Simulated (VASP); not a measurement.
# MgSe (R3m) in VASP: a series of runs

The runs below take MgSe through single point, with PBE.

Everything below comes from runs of VASP 6.6.1. Logs are shortened: lines on timing, memory, paths and dates and some standing lists are left out, and cuts for length are marked.

**1. The cell of the first run**

The structure is trigonal, space group R3m (No. 160). Conventional cell: a = 4.037 Å, b = 4.037 Å, c = 10.610 Å, α = 90.00°, β = 90.00°, γ = 120.00°. Within 3.3 Å of Mg (site symmetry 3m) lie 4 Se at 2.53 to 2.56 Å. Se (site symmetry 3m) has 4 Mg at 2.53 to 2.56 Å within 3.3 Å.

**2. Single point, PBE (epitaxial 111 strain -4.0%)**

Contents of INCAR:

```
SYSTEM = MgSe
  ALGO = Normal
  EDIFF = 1E-6
  ENCUT = 600
  GGA = PE
  GGA_COMPAT = .False.
  ISIF = 2
  ISMEAR = 0
  LASPH = .True.
  LCHARG = .False.
  LREAL = .False.
  LWAVE = .False.
  NBANDS = 11
  NELM = 120
  PREC = Accurate
  SIGMA = 0.01
```

Contents of KPOINTS:

```
k-points
0
Gamma
  4 4 4
  0 0 0
```

Contents of POSCAR:

```
MgSe
1.0
    0.1389105638      2.9935103905      2.9935103905
    2.9935103905      0.1389105638      2.9935103905
    2.9935103905      2.9935103905      0.1389105638
Mg Se
1 1
Direct
    0.0043629483      0.0043629483      0.0043629483
    0.2456370517      0.2456370517      0.2456370517
```

Potentials or basis: VASP PAW PBE potentials, release 64 (Mg, Se).

The run is started by

```
$ cat potpaw_PBE.64/Mg/POTCAR potpaw_PBE.64/Se/POTCAR > POTCAR
$ mpirun -np 1 vasp_std > vasp.out
```

OUTCAR:

```text
SYSTEM = MgSe
   EDIFF = 1E-6
   ENCUT = 600
   GGA = PE
   ISIF = 2
   ISMEAR = 0
   LASPH = .True.
   LREAL = .False.
   NELM = 120
   PREC = Accurate

 ion  position               nearest neighbor table
   1  0.004  0.004  0.004-   2 2.53   2 2.53   2 2.53   2 2.56
   2  0.246  0.246  0.246-   1 2.53   1 2.53   1 2.53   1 2.56

  LATTYP: Found a trigonal (rhomboedric) cell.
 ALAT       =     4.2357413827
 COS(alpha) =     0.5458162432

  Lattice vectors:

 A1 = (   0.1389105638,   2.9935103905,   2.9935103905)
 A2 = (   2.9935103905,   0.1389105638,   2.9935103905)
 A3 = (   2.9935103905,   2.9935103905,   0.1389105638)

Analysis of symmetry for initial positions (statically):
=====================================================================
 Subroutine PRICEL returns:
 Original cell was already a primitive cell.

 Routine SETGRP: Setting up the symmetry group for a
 trigonal (rhombohedral) supercell.

 Subroutine GETGRP returns: Found  6 space group operations
 (whereof  6 operations were pure point group operations)
 out of a pool of 12 trial point group operations.

The static configuration has the point symmetry C_3v.

Analysis of symmetry for dynamics (positions and initial velocities):
=====================================================================
 Subroutine PRICEL returns:
 Original cell was already a primitive cell.

 Routine SETGRP: Setting up the symmetry group for a
 trigonal (rhombohedral) supercell.

 Subroutine GETGRP returns: Found  6 space group operations
 (whereof  6 operations were pure point group operations)
 out of a pool of 12 trial point group operations.

The dynamic configuration has the point symmetry C_3v.

 Subroutine INISYM returns: Found  6 space group operations
 (whereof  6 operations are pure point group operations),
 and found     1 'primitive' translations

----------------------------------------------------------------------------------------

                                     Primitive cell

  volume of cell :      49.9186

  direct lattice vectors                    reciprocal lattice vectors
     0.138910564  2.993510391  2.993510391    -0.179127704  0.171184094  0.171184094
     2.993510391  0.138910564  2.993510391     0.171184094 -0.179127704  0.171184094
     2.993510391  2.993510391  0.138910564     0.171184094  0.171184094 -0.179127704

  length of vectors
     4.235741383  4.235741383  4.235741383     0.301155645  0.301155645  0.301155645

  position of ions in fractional coordinates (direct lattice)
     0.004362948  0.004362948  0.004362948
     0.245637052  0.245637052  0.245637052

  ion indices of the primitive-cell ions
   primitive index   ion index
                 1           1
                 2           2

----------------------------------------------------------------------------------------

 KPOINTS: k-points

Automatic generation of k-mesh.
 Grid dimensions read from file:
 generate k-points for:    4    4    4

 Generating k-lattice:

  Cartesian coordinates                     Fractional coordinates (reciprocal lattice)
    -0.044781926  0.042796024  0.042796024     0.250000000 -0.000000000 -0.000000000
     0.042796024 -0.044781926  0.042796024    -0.000000000  0.250000000 -0.000000000
     0.042796024  0.042796024 -0.044781926    -0.000000000 -0.000000000  0.250000000

  Length of vectors
     0.075288911  0.075288911  0.075288911

  Shift w.r.t. Gamma in fractional coordinates (k-lattice)
     0.000000000  0.000000000  0.000000000

 Subroutine IBZKPT returns following result:
 ===========================================

 Found     13 irreducible k-points:

 Following reciprocal coordinates:
            Coordinates               Weight
  0.000000  0.000000  0.000000      1.000000
  0.250000 -0.000000 -0.000000      6.000000
  0.500000 -0.000000 -0.000000      3.000000
  0.250000  0.250000  0.000000      6.000000
  0.500000  0.250000  0.000000     12.000000
 -0.250000  0.250000  0.000000      6.000000
  0.500000  0.500000  0.000000      3.000000
  0.250000  0.250000  0.250000      2.000000
  0.500000  0.250000  0.250000      6.000000
 -0.250000  0.250000  0.250000      6.000000
  0.500000  0.500000  0.250000      6.000000
 -0.250000  0.500000  0.250000      6.000000
  0.500000  0.500000  0.500000      1.000000
   k-points           NKPTS =     13   k-points in BZ     NKDIM =     13   number of bands    NBANDS=     11
   number of dos      NEDOS =    301   number of ions     NIONS =      2
   total plane-waves  NPLWV =  46656
   dimension x,y,z NGX =    36 NGY =   36 NGZ =   36
   dimension x,y,z NGXF=    72 NGYF=   72 NGZF=   72
   ions per type =               1   1
   NGX,Y,Z   is equivalent  to a cutoff of  14.13, 14.13, 14.13 a.u.
   NGXF,Y,Z  is equivalent  to a cutoff of  28.26, 28.26, 28.26 a.u.
 SYSTEM =  MgSe
   PREC   = accura    normal or accurate (medium, high low for compatibility)
   ISTART =      0    job   : 0-new  1-cont  2-samecut
   ICHARG =      2    charge: 1-file 2-atom 10-const
   ISPIN  =      1    spin polarized calculation?
   LNONCOLLINEAR =      F non collinear calculations
   LSORBIT =      F    spin-orbit coupling
   LASPH  =      T    aspherical Exc in radial PAW
   ENCUT  =  600.0 eV  44.10 Ry    6.64 a.u.   8.46  8.46  8.46*2*pi/ulx,y,z
   NELM   =    120;   NELMIN=  2; NELMDL= -5     # of ELM steps
   EDIFF  = 0.1E-05   stopping-criterion for ELM
   LREAL  =      F    real-space projection
   EDIFFG = 0.1E-04   stopping-criterion for IOM
   NSW    =      0    number of steps for IOM
   IBRION =     -1    ionic relax: 0-MD 1-quasi-New 2-CG
   NFREE  =      0    steps in history (QN), initial steepest desc. (CG)
   ISIF   =      2    stress and relaxation
   ISYM   =      2    0-nonsym 1-usesym 2-fastsym
   POTIM  = 0.5000    time-step for ionic-motion
   TEBEG  =    0.0;   TEEND  =   0.0 temperature during run
   PSTRESS=    0.0 pullay stress
   NELECT =       8.0000    total number of electrons
   NUPDOWN=      -1.0000    fix difference up-down
   EMIN   =  10.00;   EMAX   =-10.00  energy-range for DOS
   EFERMI =   0.00;   METHOD = LEGACY
   ISMEAR =     0;   SIGMA  =   0.01  broadening in eV -4-tet -1-fermi 0-gaus
   EFERMI_NEDOS =   21; number of points for ismear=-14 and -15
   IALGO  =     38    algorithm
   IMIX   =      4    mixing-type and parameters
     AMIX     =   0.40;   BMIX     =  1.00
     AMIX_MAG =   1.60;   BMIX_MAG =  1.00
  volume/ion in A,a.u.               =      24.96       168.43
  Fermi-wavevector in a.u.,A,eV,Ry     =   0.889237  1.680413 10.758693  0.790742
  Thomas-Fermi vector in A             =   2.010771
   LORBIT       =      0    0 simple, 1 ext, 2 COOP (PROOUT), +10 PAW based schemes
   GGA     = PE    functional components
   LHFCALC =     F    Hartree Fock is set to
   AEXX    =    0.0000 exact exchange contribution
   IVDW    =     0    specifies the selected vdW correction
   LEPSILON=     F    determine dielectric tensor
   LRPA    =     F    only Hartree local field effects (RPA)
 non-spin polarized calculation
 Gauss-broadening in eV      SIGMA  =   0.01
  energy-cutoff  :      600.00
  volume of cell :       49.92
 maximum number of plane-waves:      1678
 NGX is ok and might be reduce to    36
   NGX = 17   NGY = 17   NGZ = 17

 number of electron       8.0000000 magnetization

 Free energy of the ion-electron system (eV)
  ---------------------------------------------------
  ext. energy  EPLUGINS =         0.00000000
  ---------------------------------------------------
  free energy    TOTEN  =        -7.42543005 eV

  energy without entropy =       -7.42543005  energy(sigma->0) =       -7.42543005

 E-fermi :   1.2412     XC(G=0):  -8.3782

 val. band max:        1.1908405473   @ k =   0.0000   0.0000   0.0000
 cond. band min:       3.7853126202   @ k =   0.0000   0.0000   0.0000
 fundamental gap:      2.5944720729
 Fermi energy:         1.2412172502

 k-point     1 :       0.0000    0.0000    0.0000
  band No.  band energies     occupation
      1     -10.7573      2.00000
      2       0.6885      2.00000
      3       1.1908      2.00000
      4       1.1908      2.00000
      5       3.7853      0.00000
      6       7.7492      0.00000
      7       8.5595      0.00000
      8       8.5595      0.00000
      9      11.4408      0.00000
     10      11.4408      0.00000
     11      13.0101      0.00000

 k-point     2 :       0.2500   -0.0000   -0.0000
  band No.  band energies     occupation
      1     -10.4477      2.00000
      2      -0.9877      2.00000
      3       0.5671      2.00000
      4       0.9245      2.00000
      5       5.2500      0.00000
      6       8.1468      0.00000
      7       8.5482      0.00000
      8       8.6673      0.00000
      9      10.5384      0.00000
     10      11.1961      0.00000
     11      11.9997      0.00000

 k-point     3 :       0.5000   -0.0000   -0.0000
  band No.  band energies     occupation
      1     -10.0853      2.00000
      2      -2.3402      2.00000
      3       0.4180      2.00000
      4       0.6958      2.00000
      5       5.2562      0.00000
      6       7.6830      0.00000
      7       8.0988      0.00000
      8       9.2888      0.00000
      9      12.8355      0.00000
     10      13.3105      0.00000
     11      14.1554      0.00000
[... 113 lines left out ...]
 k-point    12 :      -0.2500    0.5000    0.2500
  band No.  band energies     occupation
      1      -9.9044      2.00000
      2      -1.5817      2.00000
      3      -1.0109      2.00000
      4      -0.4692      2.00000
      5       6.1524      0.00000
      6       8.2549      0.00000
      7       8.6470      0.00000
      8       9.1613      0.00000
      9      12.7215      0.00000
     10      14.3038      0.00000
     11      14.4607      0.00000

 k-point    13 :       0.5000    0.5000    0.5000
  band No.  band energies     occupation
      1     -10.2242      2.00000
      2      -2.5300      2.00000
      3       0.8921      2.00000
      4       0.8921      2.00000
      5       5.7342      0.00000
      6       8.3951      0.00000
      7       8.3951      0.00000
      8       9.3449      0.00000
      9      12.8386      0.00000
     10      13.6748      0.00000
     11      13.6748      0.00000

------------------------ aborting loop because EDIFF is reached ----------------------------------------

  FORCE on cell =-STRESS in cart. coord.  units (eV):
  Direction    XX          YY          ZZ          XY          YZ          ZX
  --------------------------------------------------------------------------------------
  -------------------------------------------------------------------------------------
  Total        1.2288057      1.2288057      1.2288057     -0.3956022     -0.3956022     -0.3956022
  in kB       39.4394822     39.4394822     39.4394822    -12.6971642    -12.6971642    -12.6971642
  external PRESSURE =      39.4394822 kB  Pullay stress =       0.0000000 kB

 VOLUME and BASIS-vectors are now :
 -----------------------------------------------------------------------------
  energy-cutoff  :      600.00
  volume of cell :       49.92
      direct lattice vectors                 reciprocal lattice vectors
     0.138910564  2.993510391  2.993510391    -0.179127704  0.171184094  0.171184094
     2.993510391  0.138910564  2.993510391     0.171184094 -0.179127704  0.171184094
     2.993510391  2.993510391  0.138910564     0.171184094  0.171184094 -0.179127704

 POSITION                                       TOTAL-FORCE (eV/Angst)
 -----------------------------------------------------------------------------------
      0.02673      0.02673      0.02673         0.012334      0.012334      0.012334
      1.50476      1.50476      1.50476        -0.012334     -0.012334     -0.012334
 -----------------------------------------------------------------------------------
    total drift:                               -0.000263     -0.000263     -0.000263

  FREE ENERGIE OF THE ION-ELECTRON SYSTEM (eV)
  ---------------------------------------------------
  free  energy   TOTEN  =        -7.4254300539 eV

  energy  without entropy=       -7.4254300539  energy(sigma->0) =       -7.42543005
```

It took 5.8 s on 1 thread of Intel Xeon 6975P-C (Granite Rapids), shared host; peak memory 0.2 GiB.

What came out:

* Free energy: -7.4254 eV
* Pressure: 3.9 GPa
* Largest force: 0.021 eV/Å
* Band gap on the k mesh: 2.59 eV, direct

Forces in eV/Å, atoms in the order of the input:
```
Mg   0.012  0.012  0.012
Se  -0.012 -0.012 -0.012
```

Stress tensor (GPa, compression positive):
```
 3.94 -1.27 -1.27
-1.27  3.94 -1.27
-1.27 -1.27  3.94
```

Levels at points of the mesh, in eV from the valence-band top:
| k point | band 1 | band 2 | band 3 | band 4 | band 5 | band 6 | band 7 | band 8 | band 9 |
| --- | --- | --- | --- | --- | --- | --- | --- | --- | --- |
| (0.00, 0.00, 0.00) | -11.95 | -0.50 | 0.00 | 0.00 | 2.59 | 6.56 | 7.37 | 7.37 | 10.25 |
| (0.50, 0.00, 0.00) | -11.28 | -3.53 | -0.77 | -0.50 | 4.07 | 6.49 | 6.91 | 8.10 | 11.64 |
| (0.50, 0.50, 0.00) | -11.10 | -3.27 | -1.56 | -1.13 | 3.13 | 4.82 | 10.58 | 11.42 | 11.84 |
| (0.50, 0.50, 0.50) | -11.41 | -3.72 | -0.30 | -0.30 | 4.54 | 7.20 | 7.20 | 8.15 | 11.65 |

Caveat: the k points lie up to 0.47 Å⁻¹ apart; the cell differs from its parent crystal (epitaxial 111 strain -4.0%).

[end of part 1 of 2]
